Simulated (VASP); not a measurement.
# Ra2PCl (R-3m) in VASP: further runs

The runs below take Ra2PCl through relaxation of shape and atoms at fixed volume, with PBE.

Everything below comes from runs of VASP 6.6.1. Logs are shortened: lines on timing, memory, paths and dates and some standing lists are left out, and cuts for length are marked.

### 1 The cell of the first run

It takes space group R-3m (No. 166, trigonal). The conventional cell has a = 4.739 Å, b = 4.739 Å, c = 23.370 Å, α = 90.00°, β = 90.00°, γ = 120.00°. Within 4.5 Å of Ra (site symmetry 3m) lie 3 P at 3.24 Å and 3 Cl at 3.49 Å and 3 Ra at 4.42 Å. P (site symmetry -3m) has 6 Ra at 3.24 Å within 4.3 Å. Cl (site symmetry -3m) has 6 Ra at 3.49 Å and 6 Cl at 4.74 Å and 6 P at 4.76 Å within 4.8 Å.

### 2 Relaxation of shape and atoms at fixed volume, PBE (37.88 Å³/atom)

The input, INCAR:

```
  PREC = Accurate
  ENCUT = 500
  EDIFF = 1E-7
  ISMEAR = 0
  SIGMA = 0.05
  LREAL = F
  LASPH = T
  NELM = 120
  ALGO = Normal
  ISIF = 4
  LWAVE = F
  LCHARG = F
  GGA = PE
  IBRION = 2
  NSW = 60
  EDIFFG = -0.01
  GGA_COMPAT = F
  NELMIN = 4
```

The input, KPOINTS:

```
Automatic mesh
0
Gamma
  6 6 6
```

The input, POSCAR:

```
Ra2PCl
1.0
    2.3695862293      1.3680812473      7.7901028011
   -2.3695862293      1.3680812473      7.7901028011
    0.0000000000     -2.7361624948      7.7901028011
Ra P Cl
2 1 1
Direct
    0.2408016050      0.2408016050      0.2408016050
    0.7591983950      0.7591983950      0.7591983950
    0.5000000000      0.5000000000      0.5000000000
    0.0000000000      0.0000000000      0.0000000000
```

Potentials or basis: VASP PAW PBE potentials, release 64 (Ra_sv, P, Cl).

The run is started by

```bash
$ cat potpaw_PBE.64/Ra_sv/POTCAR potpaw_PBE.64/P/POTCAR potpaw_PBE.64/Cl/POTCAR > POTCAR
$ mpirun -np 1 vasp_std > vasp.out
```

OUTCAR:

```text
PREC = Accurate
   ENCUT = 500
   EDIFF = 1E-7
   ISMEAR = 0
   LREAL = F
   LASPH = T
   NELM = 120
   ISIF = 4
   GGA = PE
   IBRION = 2
   NSW = 60
   EDIFFG = -0.01
   NELMIN = 4

 ion  position               nearest neighbor table
   1  0.241  0.241  0.241-   3 3.24   3 3.24   3 3.24
   2  0.759  0.759  0.759-   3 3.24   3 3.24   3 3.24
   3  0.500  0.500  0.500-   1 3.24   1 3.24   2 3.24   2 3.24   1 3.24   2 3.24
   4  0.000  0.000  0.000-

  LATTYP: Found a trigonal (rhomboedric) cell.
 ALAT       =     8.2566510674
 COS(alpha) =     0.8352720979

  Lattice vectors:

 A1 = (   2.3695862293,   1.3680812473,   7.7901028011)
 A2 = (  -2.3695862293,   1.3680812473,   7.7901028011)
 A3 = (   0.0000000000,  -2.7361624948,   7.7901028011)

Analysis of symmetry for initial positions (statically):
=====================================================================
 Subroutine PRICEL returns:
 Original cell was already a primitive cell.

 Routine SETGRP: Setting up the symmetry group for a
 trigonal (rhombohedral) supercell.

 Subroutine GETGRP returns: Found 12 space group operations
 (whereof 12 operations were pure point group operations)
 out of a pool of 12 trial point group operations.

The static configuration has the point symmetry D_3d.

Analysis of symmetry for dynamics (positions and initial velocities):
=====================================================================
 Subroutine PRICEL returns:
 Original cell was already a primitive cell.

 Routine SETGRP: Setting up the symmetry group for a
 trigonal (rhombohedral) supercell.

 Subroutine GETGRP returns: Found 12 space group operations
 (whereof 12 operations were pure point group operations)
 out of a pool of 12 trial point group operations.

The dynamic configuration has the point symmetry D_3d.

 Subroutine INISYM returns: Found 12 space group operations
 (whereof 12 operations are pure point group operations),
 and found     1 'primitive' translations

----------------------------------------------------------------------------------------

                                     Primitive cell

  volume of cell :     151.5231

  direct lattice vectors                    reciprocal lattice vectors
     2.369586229  1.368081247  7.790102801     0.211007303  0.121825123  0.042789337
    -2.369586229  1.368081247  7.790102801    -0.211007303  0.121825123  0.042789337
     0.000000000 -2.736162495  7.790102801     0.000000000 -0.243650247  0.042789337

  length of vectors
     8.256651067  8.256651067  8.256651067     0.247379001  0.247379001  0.247379001

  position of ions in fractional coordinates (direct lattice)
     0.240801605  0.240801605  0.240801605
     0.759198395  0.759198395  0.759198395
     0.500000000  0.500000000  0.500000000
     0.000000000  0.000000000  0.000000000

  ion indices of the primitive-cell ions
   primitive index   ion index
                 1           1
                 2           2
                 3           3
                 4           4

----------------------------------------------------------------------------------------

 KPOINTS: Automatic mesh

Automatic generation of k-mesh.
 Grid dimensions read from file:
 generate k-points for:    6    6    6

 Generating k-lattice:

  Cartesian coordinates                     Fractional coordinates (reciprocal lattice)
     0.035167884  0.020304187  0.007131556     0.166666667  0.000000000  0.000000000
    -0.035167884  0.020304187  0.007131556     0.000000000  0.166666667  0.000000000
     0.000000000 -0.040608374  0.007131556     0.000000000  0.000000000  0.166666667

  Length of vectors
     0.041229833  0.041229833  0.041229833

  Shift w.r.t. Gamma in fractional coordinates (k-lattice)
     0.000000000  0.000000000  0.000000000

 Subroutine IBZKPT returns following result:
 ===========================================

 Found     32 irreducible k-points:

 Following reciprocal coordinates:
            Coordinates               Weight
  0.000000  0.000000  0.000000      1.000000
  0.166667 -0.000000  0.000000      6.000000
  0.333333 -0.000000 -0.000000      6.000000
  0.500000  0.000000  0.000000      3.000000
  0.166667  0.166667  0.000000      6.000000
  0.333333  0.166667  0.000000     12.000000
[... 16 lines left out ...]
  0.500000  0.500000  0.166667      6.000000
 -0.333333  0.500000  0.166667     12.000000
 [... further k-points ...]
   k-points           NKPTS =     32   k-points in BZ     NKDIM =     32   number of bands    NBANDS=     20
   number of dos      NEDOS =    301   number of ions     NIONS =      4
   total plane-waves  NPLWV = 216000
   dimension x,y,z NGX =    60 NGY =   60 NGZ =   60
   dimension x,y,z NGXF=   120 NGYF=  120 NGZF=  120
   ions per type =               2   1   1
   NGX,Y,Z   is equivalent  to a cutoff of  12.08, 12.08, 12.08 a.u.
   NGXF,Y,Z  is equivalent  to a cutoff of  24.16, 24.16, 24.16 a.u.
 SYSTEM =  unknown system
   PREC   = accura    normal or accurate (medium, high low for compatibility)
   ISTART =      0    job   : 0-new  1-cont  2-samecut
   ICHARG =      2    charge: 1-file 2-atom 10-const
   ISPIN  =      1    spin polarized calculation?
   LNONCOLLINEAR =      F non collinear calculations
   LSORBIT =      F    spin-orbit coupling
   LASPH  =      T    aspherical Exc in radial PAW
   ENCUT  =  500.0 eV  36.75 Ry    6.06 a.u.  15.05 15.05 15.05*2*pi/ulx,y,z
   NELM   =    120;   NELMIN=  4; NELMDL= -5     # of ELM steps
   EDIFF  = 0.1E-06   stopping-criterion for ELM
   LREAL  =      F    real-space projection
   EDIFFG = -.1E-01   stopping-criterion for IOM
   NSW    =     60    number of steps for IOM
   IBRION =      2    ionic relax: 0-MD 1-quasi-New 2-CG
   NFREE  =      1    steps in history (QN), initial steepest desc. (CG)
   ISIF   =      4    stress and relaxation
   ISYM   =      2    0-nonsym 1-usesym 2-fastsym
   POTIM  = 0.5000    time-step for ionic-motion
   TEBEG  =    0.0;   TEEND  =   0.0 temperature during run
   PSTRESS=    0.0 pullay stress
   NELECT =      32.0000    total number of electrons
   NUPDOWN=      -1.0000    fix difference up-down
   EMIN   =  10.00;   EMAX   =-10.00  energy-range for DOS
[... 5 lines left out ...]
     AMIX     =   0.40;   BMIX     =  1.00
     AMIX_MAG =   1.60;   BMIX_MAG =  1.00
  volume/ion in A,a.u.               =      37.88       255.63
  Fermi-wavevector in a.u.,A,eV,Ry     =   0.974912  1.842316 12.931691  0.950452
  Thomas-Fermi vector in A             =   2.105409
   LORBIT       =      0    0 simple, 1 ext, 2 COOP (PROOUT), +10 PAW based schemes
   GGA     = PE    functional components
   LHFCALC =     F    Hartree Fock is set to
   AEXX    =    0.0000 exact exchange contribution
   IVDW    =     0    specifies the selected vdW correction
   LEPSILON=     F    determine dielectric tensor
   LRPA    =     F    only Hartree local field effects (RPA)
 conjugate gradient relaxation of ions
 non-spin polarized calculation
 Gauss-broadening in eV      SIGMA  =   0.05
  energy-cutoff  :      500.00
  volume of cell :      151.52
 maximum number of plane-waves:      3869
   NGX = 31   NGY = 31   NGZ = 31

--------------------------------------- Ionic step        1  -------------------------------------------

 number of electron      32.0000001 magnetization

 Free energy of the ion-electron system (eV)
  ---------------------------------------------------
  ext. energy  EPLUGINS =         0.00000000
  ---------------------------------------------------
  free energy    TOTEN  =       -16.06970722 eV

  energy without entropy =      -16.06970722  energy(sigma->0) =      -16.06970722

------------------------ aborting loop because EDIFF is reached ----------------------------------------

  FORCE on cell =-STRESS in cart. coord.  units (eV):
  Direction    XX          YY          ZZ          XY          YZ          ZX
  --------------------------------------------------------------------------------------
  -------------------------------------------------------------------------------------
  Total        1.1511464      1.1511464      1.0632872      0.0000000     -0.0000000     -0.0000000
  in kB       12.1720099     12.1720099     11.2430028      0.0000000     -0.0000000     -0.0000000
  external PRESSURE =      11.8623409 kB  Pullay stress =       0.0000000 kB

 VOLUME and BASIS-vectors are now :
 -----------------------------------------------------------------------------
  energy-cutoff  :      500.00
  volume of cell :      151.52
      direct lattice vectors                 reciprocal lattice vectors
     2.369586229  1.368081247  7.790102801     0.211007303  0.121825123  0.042789337
    -2.369586229  1.368081247  7.790102801    -0.211007303  0.121825123  0.042789337
     0.000000000 -2.736162495  7.790102801     0.000000000 -0.243650247  0.042789337
[... 115 lines left out ...]
 POSITION                                       TOTAL-FORCE (eV/Angst)
 -----------------------------------------------------------------------------------
      0.00000     -0.00000      5.62734        -0.000000      0.000000     -0.009338
      0.00000     -0.00000     17.68457         0.000000     -0.000000      0.009338
      0.00000     -0.00000     11.65595        -0.000000      0.000000     -0.000000
      0.00000      0.00000      0.00000        -0.000000      0.000000      0.000000
 -----------------------------------------------------------------------------------
    total drift:                                0.000000      0.000000      0.000000

  FREE ENERGIE OF THE ION-ELECTRON SYSTEM (eV)
  ---------------------------------------------------
  free  energy   TOTEN  =       -16.0709392922 eV

  energy  without entropy=      -16.0709392922  energy(sigma->0) =      -16.07093929

--------------------------------------- Ionic step        5  -------------------------------------------

 number of electron      32.0000000 magnetization

 Free energy of the ion-electron system (eV)
  ---------------------------------------------------
  ext. energy  EPLUGINS =         0.00000000
  ---------------------------------------------------
  free energy    TOTEN  =       -16.07105350 eV

  energy without entropy =      -16.07105350  energy(sigma->0) =      -16.07105350

 E-fermi :   3.4363     XC(G=0):  -8.3614

 val. band max:        3.1238466745   @ k =   0.5000   0.5000   0.0000
 cond. band min:       4.3758519196   @ k =   0.5000   0.5000   0.0000
 fundamental gap:      1.2520052451
 Fermi energy:         3.4362699893

 k-point     1 :       0.0000    0.0000    0.0000
  band No.  band energies     occupation
      1     -26.0231      2.00000
      2     -25.9959      2.00000
      3     -12.7767      2.00000
      4      -8.2694      2.00000
      5      -7.6979      2.00000
      6      -7.6979      2.00000
[... 12 lines left out ...]
     19       6.1084      0.00000
     20       6.1735      0.00000
[... 507 lines left out ...]
 k-point    24 :      -0.3333    0.5000    0.1667
  band No.  band energies     occupation
      1     -25.9998      2.00000
      2     -25.9931      2.00000
      3     -12.7475      2.00000
      4      -8.3284      2.00000
      5      -8.0680      2.00000
      6      -7.8966      2.00000
[... 12 lines left out ...]
     19       6.9195      0.00000
     20       7.8164      0.00000

 [... further k-points ...]
[... 5 lines left out ...]
  --------------------------------------------------------------------------------------
  -------------------------------------------------------------------------------------
  Total        1.0272525      1.0272525      0.9686778      0.0000000     -0.0000000      0.0000000
  in kB       10.8619781     10.8619781     10.2426206      0.0000000     -0.0000000      0.0000000
  external PRESSURE =      10.6555256 kB  Pullay stress =       0.0000000 kB

 VOLUME and BASIS-vectors are now :
 -----------------------------------------------------------------------------
  energy-cutoff  :      500.00
  volume of cell :      151.52
      direct lattice vectors                 reciprocal lattice vectors
     2.374230097  1.370762385  7.759658553     0.210594584  0.121586840  0.042957217
    -2.374230097  1.370762385  7.759658553    -0.210594584  0.121586840  0.042957217
     0.000000000 -2.741524771  7.759658553     0.000000000 -0.243173680  0.042957217

 POSITION                                       TOTAL-FORCE (eV/Angst)
 -----------------------------------------------------------------------------------
      0.00000     -0.00000      5.61952        -0.000000      0.000000     -0.004894
      0.00000     -0.00000     17.65946         0.000000     -0.000000      0.004894
      0.00000     -0.00000     11.63949        -0.000000      0.000000      0.000000
      0.00000     -2.74152      7.75966         0.000000     -0.000000      0.000000
 -----------------------------------------------------------------------------------
    total drift:                                0.000000     -0.000000      0.000000

  FREE ENERGIE OF THE ION-ELECTRON SYSTEM (eV)
  ---------------------------------------------------
  free  energy   TOTEN  =       -16.0710535019 eV

  energy  without entropy=      -16.0710535019  energy(sigma->0) =      -16.07105350

 reached required accuracy - stopping structural energy minimisation
```

It took 23 min on 1 thread of Intel Xeon 8259CL, shared host; peak memory 0.63 GiB.

Results:

```yaml
Free_energy: -16.0711 eV
Energy_gained_by_relaxing: 0.3 meV/atom
Ionic_steps: 5
Pressure_after_relaxing: 1.1 GPa
Largest_force_after_relaxing: 0.005 eV/Å
Band_gap_on_the_k_mesh: 1.25 eV
```

Forces in eV/Å, atoms in the order of the input:
```
Ra   0.000  0.000 -0.005
Ra   0.000  0.000  0.005
P    0.000  0.000  0.000
Cl   0.000  0.000  0.000
```

Step by step:
| step | energy change (eV) | largest force (eV/Å) | pressure (GPa) | volume (Å³) |
| --- | --- | --- | --- | --- |
| 1 | 0.0000 | 0.0809 | 1.19 | 151.52 |
| 2 | -0.0006 | 0.0554 | 1.15 | 151.52 |
| 3 | -0.0012 | 0.0000 | 1.08 | 151.52 |
| 4 | -0.0012 | 0.0093 | 1.07 | 151.52 |
| 5 | -0.0013 | 0.0049 | 1.07 | 151.52 |

Final structure:
```
Ra P Cl
1.0
     2.37423    1.37076    7.75966
    -2.37423    1.37076    7.75966
     0.00000   -2.74152    7.75966
Ra P Cl
2 1 1
Direct
  0.24140 0.24140 0.24140
  0.75860 0.75860 0.75860
  0.50000 0.50000 0.50000
  0.00000 0.00000 0.00000
```

Levels at points of the mesh, in eV from the valence-band top:
```tsv
k point	band 13	band 14	band 15	band 16	band 17	band 18	band 19	band 20
(0.00, 0.00, 0.00)	-4.13	-0.93	-0.15	-0.15	1.41	2.98	2.98	3.05
(0.50, 0.00, 0.00)	-4.11	-1.00	-0.07	-0.05	2.07	2.73	3.86	4.34
(0.50, 0.50, 0.00)	-4.17	-0.80	0.00	0.00	1.25	3.56	4.22	4.49
(0.50, 0.50, 0.50)	-4.12	-1.34	-0.25	-0.25	2.33	3.00	3.48	3.51
```

Caveat: spin-orbit coupling is left out, which moves the levels of the heavy elements.

### 3 Relaxation of shape and atoms at fixed volume, PBE (38.67 Å³/atom)

This run uses another cell than the first one, of 38.67 Å³/atom.

The input, INCAR:

```
PREC = Accurate
ENCUT = 500
EDIFF = 1E-7
ISMEAR = 0
SIGMA = 0.05
LREAL = False
LASPH = True
NELM = 120
ALGO = Normal
ISIF = 4
LWAVE = False
LCHARG = False
GGA = PE
IBRION = 2
NSW = 60
EDIFFG = -0.01
GGA_COMPAT = False
NELMIN = 4
```

The input, KPOINTS:

```
regular mesh
0
Gamma
  6 6 6
```

The input, POSCAR:

```
Ra2PCl
1.0
    2.3842986983      1.3765754953      7.8545578506
   -2.3842986983      1.3765754953      7.8545578506
    0.0000000000     -2.7531509906      7.8545578505
Ra P Cl
2 1 1
Direct
    0.2402836943      0.2402836943      0.2402836943
    0.7597163057      0.7597163057      0.7597163057
    0.5000000000      0.5000000000      0.5000000000
    0.0000000000      0.0000000000      0.0000000000
```

Potentials or basis: VASP PAW PBE potentials, release 64 (Ra_sv, P, Cl).

The run is started by

```bash
$ cat potpaw_PBE.64/Ra_sv/POTCAR potpaw_PBE.64/P/POTCAR potpaw_PBE.64/Cl/POTCAR > POTCAR
$ mpirun -np 1 vasp_std > vasp.out
```

Wall time 31 min (1 thread of Intel Xeon 8259CL, shared host); peak memory 0.7 GiB.

Results (log left out):

```yaml
Free_energy: -16.0867 eV
Energy_gained_by_relaxing: 0.3 meV/atom
Ionic_steps: 5
Pressure_after_relaxing: 0.5 GPa
Band_gap_on_the_k_mesh: 1.31 eV
```

Step by step:
| step | energy change (eV) | largest force (eV/Å) | pressure (GPa) | volume (Å³) |
| --- | --- | --- | --- | --- |
| 1 | 0.0000 | 0.0786 | 0.59 | 154.68 |
| 2 | -0.0005 | 0.0531 | 0.56 | 154.68 |
| 3 | -0.0009 | 0.0216 | 0.47 | 154.68 |
| 4 | -0.0010 | 0.0026 | 0.49 | 154.68 |
| 5 | -0.0010 | 0.0016 | 0.49 | 154.68 |

Final structure:
```
Ra P Cl
1.0
     2.38649    1.37784    7.84016
    -2.38649    1.37784    7.84016
     0.00000   -2.75568    7.84016
Ra P Cl
2 1 1
Direct
  0.24081 0.24081 0.24081
  0.75919 0.75919 0.75919
  0.50000 0.50000 0.50000
  0.00000 0.00000 0.00000
```

Levels at points of the mesh, in eV from the valence-band top:
| k point | band 14 | band 15 | band 16 | band 17 | band 18 | band 19 |
| --- | --- | --- | --- | --- | --- | --- |
| (0.00, 0.00, 0.00) | -0.92 | -0.14 | -0.14 | 1.37 | 3.01 | 3.01 |
| (0.50, 0.00, 0.00) | -0.99 | -0.06 | -0.05 | 2.07 | 2.78 | 3.85 |
| (0.50, 0.50, 0.00) | -0.80 | 0.00 | 0.00 | 1.31 | 3.51 | 4.19 |
| (0.50, 0.50, 0.50) | -1.31 | -0.23 | -0.23 | 2.32 | 2.97 | 3.43 |

Caveat: spin-orbit coupling is left out, which moves the levels of the heavy elements. A k mesh can miss the band edges.

### 4 Relaxation of shape and atoms at fixed volume, PBE (39.37 Å³/atom)

This run uses another cell than the first one, of 39.37 Å³/atom.

The input, INCAR:

```
SYSTEM = Ra2PCl
  PREC = Accurate
  ENCUT = 500
  EDIFF = 1E-7
  ISMEAR = 0
  SIGMA = 0.05
  LREAL = .False.
  LASPH = .True.
  NELM = 120
  ALGO = Normal
  ISIF = 4
  LWAVE = .False.
  LCHARG = .False.
  GGA = PE
  IBRION = 2
  NSW = 60
  EDIFFG = -0.01
  GGA_COMPAT = .False.
  NELMIN = 4
```

The input, KPOINTS:

```
regular mesh
0
Gamma
  6 6 6
  0 0 0
```

The input, POSCAR:

```
Ra2PCl
1.0
    2.3955060636      1.3830460706      7.9213001413
   -2.3955060636      1.3830460706      7.9213001413
    0.0000000000     -2.7660921413      7.9213001413
Ra P Cl
2 1 1
Direct
    0.2401319441      0.2401319441      0.2401319441
    0.7598680559      0.7598680559      0.7598680559
    0.5000000000      0.5000000000      0.5000000000
    0.0000000000      0.0000000000      0.0000000000
```

The run is started by

```bash
$ cat potpaw_PBE.64/Ra_sv/POTCAR potpaw_PBE.64/P/POTCAR potpaw_PBE.64/Cl/POTCAR > POTCAR
$ mpirun -np 1 vasp_std > vasp.out
```

Wall time 20 min (1 thread of Intel Xeon 8259CL, shared host); peak memory 0.65 GiB.

It converged, with:

| Quantity | Value |
| --- | --- |
| Free energy | -16.0915 eV |
| Energy gained by relaxing | 0.1 meV/atom |
| Ionic steps | 3 |
| Pressure after relaxing | 0.0 GPa |
| Band gap on the k mesh | 1.34 eV (least direct gap 1.35 eV) |

Forces in eV/Å, atoms in the order of the input:
```
Ra   0.000  0.000  0.003
Ra   0.000  0.000 -0.003
P    0.000  0.000  0.000
Cl   0.000  0.000  0.000
```

The path:
```
step  energy change (eV)  largest force (eV/Å)  pressure (GPa)  volume (Å³)
   1              0.0000                0.0225            0.06       157.46
   2             -0.0001                0.0175            0.05       157.46
   3             -0.0002                0.0025            0.02       157.46
```

Final structure:
```
Ra P Cl
1.0
     2.39850    1.38477    7.90156
    -2.39850    1.38477    7.90156
     0.00000   -2.76955    7.90156
Ra P Cl
2 1 1
Cartesian
  0.0000 0.0000 5.6966
  0.0000 0.0000 18.0081
  0.0000 0.0000 11.8523
  0.0000 0.0000 0.0000
```

Levels at points of the mesh, in eV from the valence-band top:
```csv
k point,band 14,band 15,band 16,band 17,band 18,band 19
"(0.00, 0.00, 0.00)",-0.91,-0.14,-0.14,1.34,3.03,3.03
"(0.50, 0.00, 0.00)",-0.99,-0.06,-0.05,2.07,2.82,3.83
"(0.50, 0.50, 0.00)",-0.80,0.00,0.00,1.35,3.46,4.17
"(0.50, 0.50, 0.50)",-1.29,-0.23,-0.23,2.31,2.94,3.39
```

Caveat: spin-orbit coupling is left out, which moves the levels of the heavy elements.

(Part 1 of 2 ends here.)
